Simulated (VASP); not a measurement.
# TiC2S2N2 (C2/m) in VASP: single point with PBE

Aim: the single point of TiC2S2N2 with PBE.

Everything below comes from runs of VASP 6.6.1. Logs are shortened: lines on timing, memory, paths and dates and some standing lists are left out, and cuts for length are marked.

## 1. The cell of the first run

It takes space group C2/m (No. 12, monoclinic). Conventional cell: a = 10.597 Å, b = 3.650 Å, c = 6.215 Å, α = 90.00°, β = 107.51°, γ = 90.00°. Ti (site symmetry 2/m) has 2 N at 1.99 Å and 4 S at 2.50 Å within 2.6 Å. N (site symmetry m) has 1 C at 1.20 Å within 1.6 Å. Within 1.7 Å of C (site symmetry m) lie 1 N at 1.20 Å and 1 S at 1.60 Å. Within 2.1 Å of S (site symmetry m) lie 1 C at 1.60 Å.

## 2. Single point, PBE

The input, INCAR:

```
SYSTEM = TiC2S2N2
PREC     = Accurate       ! precision mode
ENCUT    = 520            ! plane-wave cutoff, eV
EDIFF    = 1E-7           ! SCF threshold, eV
ISMEAR   = 0              ! smearing method
SIGMA    = 0.1257         ! smearing width, eV
LREAL    = .False.        ! projectors in reciprocal space
LASPH    = .True.         ! aspherical terms in the spheres
NELM     = 100            ! most SCF steps
ALGO     = Normal         ! electronic algorithm
ISIF     = 2              ! what is computed and relaxed
LWAVE    = .False.        ! write WAVECAR
LCHARG   = .False.        ! write CHGCAR
GGA      = PE             ! functional
NBANDS   = 30             ! bands
```

The input, KPOINTS:

```
regular mesh
0
Gamma
  5 5 3
  0 0 0
```

The input, POSCAR:

```
TiC2S2N2
1.0
    0.0000000000      3.6499651200      0.0000000000
    5.2986259100     -1.8249825600      0.0000000000
    1.8699553200      0.0000000000     -5.9274913800
Ti N C S
1 2 2 2
Direct
    0.0000000000      0.0000000000      0.0000000000
    0.8675000000      0.7350000000      0.8301000000
    0.1325000000      0.2650000000      0.1699000000
    0.7633000000      0.5266000000      0.7914000000
    0.2367000000      0.4734000000      0.2086000000
    0.6222000000      0.2444000000      0.7457000000
    0.3778000000      0.7556000000      0.2543000000
```

Potentials or basis: VASP PAW PBE potentials, release 64 (Ti_sv, N, C, S).

On the command line:

```
> cat potpaw_PBE.64/Ti_sv/POTCAR potpaw_PBE.64/N/POTCAR potpaw_PBE.64/C/POTCAR potpaw_PBE.64/S/POTCAR > POTCAR
> mpirun -np 1 vasp_std > vasp.out
```

OUTCAR:

```text
SYSTEM = TiC2S2N2
   PREC = Accurate
   ENCUT = 520
   EDIFF = 1E-7
   ISMEAR = 0
   LREAL = .False.
   LASPH = .True.
   NELM = 100
   ISIF = 2
   GGA = PE

 ion  position               nearest neighbor table
   1  0.000  0.000  0.000-   2 1.99   3 1.99   6 2.50   6 2.50   7 2.50   7 2.50
   2  0.867  0.735  0.830-   4 1.20   1 1.99
   3  0.133  0.265  0.170-   5 1.20   1 1.99
   4  0.763  0.527  0.791-   2 1.20   6 1.60
   5  0.237  0.473  0.209-   3 1.20   7 1.60
   6  0.622  0.244  0.746-   4 1.60   1 2.50   1 2.50
   7  0.378  0.756  0.254-   5 1.60   1 2.50   1 2.50

  LATTYP: Found a base centered monoclinic cell.
 ALAT       =    10.5972518200
 B/A-ratio  =     0.3444256286
 C/A-ratio  =     0.5865157870
 COS(beta)  =    -0.3008557173

  Lattice vectors:

 A1 = (  -5.2986259100,  -1.8249825600,   0.0000000000)
 A2 = (  -5.2986259100,   1.8249825600,   0.0000000000)
 A3 = (   1.8699553200,   0.0000000000,  -5.9274913800)

Analysis of symmetry for initial positions (statically):
=====================================================================
 Subroutine PRICEL returns:
 Original cell was already a primitive cell.

 Routine SETGRP: Setting up the symmetry group for a
 base centered monoclinic supercell.

 Subroutine GETGRP returns: Found  4 space group operations
 (whereof  4 operations were pure point group operations)
 out of a pool of  4 trial point group operations.

The static configuration has the point symmetry C_2h.

Analysis of symmetry for dynamics (positions and initial velocities):
=====================================================================
 Subroutine PRICEL returns:
 Original cell was already a primitive cell.

 Routine SETGRP: Setting up the symmetry group for a
 base centered monoclinic supercell.

 Subroutine GETGRP returns: Found  4 space group operations
 (whereof  4 operations were pure point group operations)
 out of a pool of  4 trial point group operations.

The dynamic configuration has the point symmetry C_2h.

 Subroutine INISYM returns: Found  4 space group operations
 (whereof  4 operations are pure point group operations),
 and found     1 'primitive' translations

----------------------------------------------------------------------------------------

                                     Primitive cell

  volume of cell :     114.6365

  direct lattice vectors                    reciprocal lattice vectors
     0.000000000  3.649965120  0.000000000     0.094364088  0.273975221  0.029769192
     5.298625910 -1.824982560  0.000000000     0.188728175  0.000000000  0.059538384
     1.869955320  0.000000000 -5.927491380     0.000000000  0.000000000 -0.168705433

  length of vectors
     3.649965120  5.604105449  6.215455491     0.291295739  0.197896800  0.168705433

  position of ions in fractional coordinates (direct lattice)
     0.000000000  0.000000000  0.000000000
     0.867500000  0.735000000  0.830100000
     0.132500000  0.265000000  0.169900000
     0.763300000  0.526600000  0.791400000
     0.236700000  0.473400000  0.208600000
     0.622200000  0.244400000  0.745700000
     0.377800000  0.755600000  0.254300000

  ion indices of the primitive-cell ions
   primitive index   ion index
                 1           1
                 2           2
                 3           3
                 4           4
                 5           5
                 6           6
                 7           7

----------------------------------------------------------------------------------------

 KPOINTS: regular mesh

Automatic generation of k-mesh.
 Grid dimensions read from file:
 generate k-points for:    5    5    3

 Generating k-lattice:

  Cartesian coordinates                     Fractional coordinates (reciprocal lattice)
     0.018872818  0.054795044  0.005953838     0.200000000 -0.000000000  0.000000000
     0.037745635  0.000000000  0.011907677     0.000000000  0.200000000  0.000000000
     0.000000000  0.000000000 -0.056235144     0.000000000  0.000000000  0.333333333

  Length of vectors
     0.058259148  0.039579360  0.056235144

  Shift w.r.t. Gamma in fractional coordinates (k-lattice)
     0.000000000  0.000000000  0.000000000

 Subroutine IBZKPT returns following result:
 ===========================================

 Found     24 irreducible k-points:

 Following reciprocal coordinates:
            Coordinates               Weight
  0.000000  0.000000  0.000000      1.000000
  0.200000  0.000000  0.000000      4.000000
  0.400000 -0.000000 -0.000000      4.000000
  0.000000  0.200000  0.000000      2.000000
  0.200000  0.200000  0.000000      4.000000
  0.400000  0.200000  0.000000      4.000000
[... 16 lines left out ...]
  0.200000 -0.400000  0.333333      4.000000
  0.000000 -0.200000  0.333333      2.000000
   k-points           NKPTS =     24   k-points in BZ     NKDIM =     24   number of bands    NBANDS=     30
   number of dos      NEDOS =    301   number of ions     NIONS =      7
   total plane-waves  NPLWV =  56448
   dimension x,y,z NGX =    28 NGY =   42 NGZ =   48
   dimension x,y,z NGXF=    56 NGYF=   84 NGZF=   96
   ions per type =               1   2   2   2
   NGX,Y,Z   is equivalent  to a cutoff of  12.75, 12.46, 12.84 a.u.
   NGXF,Y,Z  is equivalent  to a cutoff of  25.51, 24.92, 25.68 a.u.
 SYSTEM =  TiC2S2N2
   PREC   = accura    normal or accurate (medium, high low for compatibility)
   ISTART =      0    job   : 0-new  1-cont  2-samecut
   ICHARG =      2    charge: 1-file 2-atom 10-const
   ISPIN  =      1    spin polarized calculation?
   LNONCOLLINEAR =      F non collinear calculations
   LSORBIT =      F    spin-orbit coupling
   LASPH  =      T    aspherical Exc in radial PAW
   ENCUT  =  520.0 eV  38.22 Ry    6.18 a.u.   6.79 10.42 11.56*2*pi/ulx,y,z
   NELM   =    100;   NELMIN=  2; NELMDL= -5     # of ELM steps
   EDIFF  = 0.1E-06   stopping-criterion for ELM
   LREAL  =      F    real-space projection
   EDIFFG = 0.1E-05   stopping-criterion for IOM
   NSW    =      0    number of steps for IOM
   IBRION =     -1    ionic relax: 0-MD 1-quasi-New 2-CG
   NFREE  =      0    steps in history (QN), initial steepest desc. (CG)
   ISIF   =      2    stress and relaxation
   ISYM   =      2    0-nonsym 1-usesym 2-fastsym
   POTIM  = 0.5000    time-step for ionic-motion
   TEBEG  =    0.0;   TEEND  =   0.0 temperature during run
   PSTRESS=    0.0 pullay stress
   NELECT =      42.0000    total number of electrons
   NUPDOWN=      -1.0000    fix difference up-down
   EMIN   =  10.00;   EMAX   =-10.00  energy-range for DOS
   EFERMI =   0.00;   METHOD = LEGACY
   ISMEAR =     0;   SIGMA  =   0.13  broadening in eV -4-tet -1-fermi 0-gaus
   EFERMI_NEDOS =   21; number of points for ismear=-14 and -15
   IALGO  =     38    algorithm
   IMIX   =      4    mixing-type and parameters
     AMIX     =   0.40;   BMIX     =  1.00
     AMIX_MAG =   1.60;   BMIX_MAG =  1.00
  volume/ion in A,a.u.               =      16.38       110.52
  Fermi-wavevector in a.u.,A,eV,Ry     =   1.171432  2.213685 18.670624  1.372252
  Thomas-Fermi vector in A             =   2.307875
   LORBIT       =      0    0 simple, 1 ext, 2 COOP (PROOUT), +10 PAW based schemes
   GGA     = PE    functional components
   LHFCALC =     F    Hartree Fock is set to
   AEXX    =    0.0000 exact exchange contribution
   IVDW    =     0    specifies the selected vdW correction
   LEPSILON=     F    determine dielectric tensor
   LRPA    =     F    only Hartree local field effects (RPA)
 non-spin polarized calculation
 Gauss-broadening in eV      SIGMA  =   0.13
  energy-cutoff  :      520.00
  volume of cell :      114.64
 maximum number of plane-waves:      3100
   NGX = 13   NGY = 21   NGZ = 23

 number of electron      42.0000001 magnetization

 Free energy of the ion-electron system (eV)
  ---------------------------------------------------
  ext. energy  EPLUGINS =         0.00000000
  ---------------------------------------------------
  free energy    TOTEN  =       -51.73415012 eV

  energy without entropy =      -51.69369659  energy(sigma->0) =      -51.71392336

 E-fermi :   4.1433     XC(G=0):  -8.9986

 val. band max:        4.1270850624   @ k =   0.2000   0.0000   0.3333
 cond. band min:       4.1496579213   @ k =   0.0000   0.4000   0.3333
 fundamental gap:      0.0225728589
 Fermi energy:         4.1432559036

 k-point     1 :       0.0000    0.0000    0.0000
  band No.  band energies     occupation
      1     -53.4249      2.00000
      2     -29.8055      2.00000
      3     -29.7009      2.00000
      4     -29.6773      2.00000
      5     -15.5311      2.00000
      6     -14.9726      2.00000
[... 22 lines left out ...]
     29       7.9243      0.00000
     30       8.0348      0.00000

 k-point     2 :       0.2000    0.0000    0.0000
  band No.  band energies     occupation
      1     -53.4240      2.00000
      2     -29.8026      2.00000
      3     -29.6994      2.00000
      4     -29.6947      2.00000
      5     -15.4428      2.00000
      6     -14.9897      2.00000
[... 22 lines left out ...]
     29       8.1590      0.00000
     30       8.4254      0.00000

 k-point     3 :       0.4000   -0.0000   -0.0000
  band No.  band energies     occupation
      1     -53.4226      2.00000
      2     -29.7978      2.00000
      3     -29.7227      2.00000
      4     -29.6971      2.00000
      5     -15.2508      2.00000
      6     -15.0658      2.00000
[... 22 lines left out ...]
     29       8.2613      0.00000
     30       8.7584      0.00000

 k-point     4 :       0.0000    0.2000    0.0000
  band No.  band energies     occupation
      1     -53.4249      2.00000
      2     -29.8057      2.00000
      3     -29.7010      2.00000
      4     -29.6773      2.00000
      5     -15.4908      2.00000
      6     -14.9849      2.00000
[... 22 lines left out ...]
     29       8.0254      0.00000
     30       8.2680      0.00000

 k-point     5 :       0.2000    0.2000    0.0000
  band No.  band energies     occupation
      1     -53.4240      2.00000
      2     -29.8028      2.00000
      3     -29.6996      2.00000
      4     -29.6947      2.00000
      5     -15.3817      2.00000
      6     -15.0137      2.00000
[... 22 lines left out ...]
     29       8.4842      0.00000
     30       8.5876      0.00000
[... 526 lines left out ...]
     29       8.2966      0.00000
     30       8.9038      0.00000

 k-point    22 :       0.0000   -0.4000    0.3333
  band No.  band energies     occupation
      1     -53.4249      2.00000
      2     -29.8059      2.00000
      3     -29.7012      2.00000
      4     -29.6774      2.00000
      5     -15.3994      2.00000
      6     -15.0268      2.00000
[... 22 lines left out ...]
     29       8.5014      0.00000
     30       8.5104      0.00000

 k-point    23 :       0.2000   -0.4000    0.3333
  band No.  band energies     occupation
      1     -53.4241      2.00000
      2     -29.8028      2.00000
      3     -29.6996      2.00000
      4     -29.6947      2.00000
      5     -15.3647      2.00000
      6     -15.0293      2.00000
[... 22 lines left out ...]
     29       8.2090      0.00000
     30       8.6248      0.00000

 k-point    24 :       0.0000   -0.2000    0.3333
  band No.  band energies     occupation
      1     -53.4249      2.00000
      2     -29.8057      2.00000
      3     -29.7010      2.00000
      4     -29.6773      2.00000
      5     -15.4674      2.00000
      6     -15.0080      2.00000
[... 22 lines left out ...]
     29       7.9941      0.00000
     30       8.1769      0.00000

------------------------ aborting loop because EDIFF is reached ----------------------------------------

  FORCE on cell =-STRESS in cart. coord.  units (eV):
  Direction    XX          YY          ZZ          XY          YZ          ZX
  --------------------------------------------------------------------------------------
  -------------------------------------------------------------------------------------
  Total        4.5457311      0.7919928      3.6433323      0.0000000      0.0000000     -1.1962357
  in kB       63.5318385     11.0690129     50.9197730      0.0000000      0.0000000    -16.7187740
  external PRESSURE =      41.8402081 kB  Pullay stress =       0.0000000 kB

 VOLUME and BASIS-vectors are now :
 -----------------------------------------------------------------------------
  energy-cutoff  :      520.00
  volume of cell :      114.64
      direct lattice vectors                 reciprocal lattice vectors
     0.000000000  3.649965120  0.000000000     0.094364088  0.273975221  0.029769192
     5.298625910 -1.824982560  0.000000000     0.188728175  0.000000000  0.059538384
     1.869955320  0.000000000 -5.927491380     0.000000000  0.000000000 -0.168705433

 POSITION                                       TOTAL-FORCE (eV/Angst)
 -----------------------------------------------------------------------------------
      0.00000      0.00000      0.00000        -0.000000      0.000000      0.000000
      5.44674      1.82498     -4.92041        -1.042291     -0.000000      0.138866
      1.72184      0.00000     -1.00708         1.042291      0.000000     -0.138866
      4.27014      1.82498     -4.69102         1.957328      0.000000     -0.084174
      2.89844      0.00000     -1.23647        -1.957328     -0.000000      0.084174
      2.68941      1.82498     -4.42013        -1.290129      0.000000      0.952897
      4.47917      0.00000     -1.50736         1.290129     -0.000000     -0.952897
 -----------------------------------------------------------------------------------
    total drift:                                0.000000      0.000000      0.000000

  FREE ENERGIE OF THE ION-ELECTRON SYSTEM (eV)
  ---------------------------------------------------
  free  energy   TOTEN  =       -51.7341501246 eV

  energy  without entropy=      -51.6936965913  energy(sigma->0) =      -51.71392336
```

Run time: 62 s. Hardware: 1 thread of Intel Xeon Platinum 8488C (Sapphire Rapids), shared host; peak memory 0.26 GiB.

Results:

```
Free energy            : -51.7342 eV
Pressure               : 4.2 GPa
Largest force          : 1.959 eV/Å
Band gap on the k mesh : zero (bands 21 and 22 overlap by 0.37 eV)
```

Forces in eV/Å, atoms in the order of the input:
```
Ti   0.000  0.000  0.000
N   -1.042  0.000  0.139
N    1.042  0.000 -0.139
C    1.957  0.000 -0.084
C   -1.957  0.000  0.084
S   -1.290  0.000  0.953
S    1.290  0.000 -0.953
```

Caveat: the k points lie up to 0.37 Å⁻¹ apart; this functional lacks dispersion, which binds layers or chains, so the pressure and a relaxed spacing across them are unreliable; forces of over 1 eV/Å act on the atoms, so gaps and moduli don't describe the material at rest.

The gap in the log of VASP goes by the Fermi energy; the results here count the filled bands.